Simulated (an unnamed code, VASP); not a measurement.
## Two plane-wave programs on Ge

```
CELL_PARAMETERS angstrom
4.01326 0.00000 0.00000
-2.00663 3.47559 0.00000
0.00000 0.00000 23.37280
ATOMIC_POSITIONS crystal
Ge 0.00000 0.00000 0.34094
Ge 0.33333 0.66667 0.37444
Ge 0.33333 0.66667 0.48274
Ge 0.66667 0.33333 0.51726
Ge 0.66667 0.33333 0.62556
Ge 0.00000 0.00000 0.65906
```

Alike in both runs: task single point; functional PBEsol; k mesh 7 × 7 × 1; occupations fermi-dirac, width 0.02 eV; no spin polarisation.

|  | VASP | unnamed code |
| --- | --- | --- |
| version | VASP 6.6.1 | unnamed code |
| potentials or method | VASP PAW PBE potentials, release 64 (Ge_d) | PAW with the unnamed code's default frozen-core files, scalar-relativistic |
| plane-wave cutoff (eV) | 520 | 420 |
| valence electrons in the cell | 84 | 84 |

VASP gave:

* rms of the force components (eV/Å): 0.005

Problem. Estimate the unnamed code's values.

Solution. rms of the force components (eV/Å): 0.004.

VASP's potentials were made for PBE, not for PBEsol. Atom by atom the forces differ by 0.002 eV/Å (rms over components). The functional is the same, so the differences come from potentials, cutoffs and numerics.

Run times:

|  | VASP | unnamed code |
| --- | --- | --- |
| wall time | not given | 17 s |
| run on | 1 core | 2 threads |
| processor | Intel Xeon Platinum 8488C (Sapphire Rapids) | Intel Xeon 6975P-C (Granite Rapids) |
| launch command | `mpirun -np 1 vasp_std > vasp.out` | `dft run input.yaml --threads 2 --pin off --max-ram 4096MiB --backend cpu --events-out ev --progress --plain --runs-dir out` |

Each time is that of a single run on a host shared with other jobs, which can slow it. A time includes anything else that the run computed. The unnamed code was a development build.
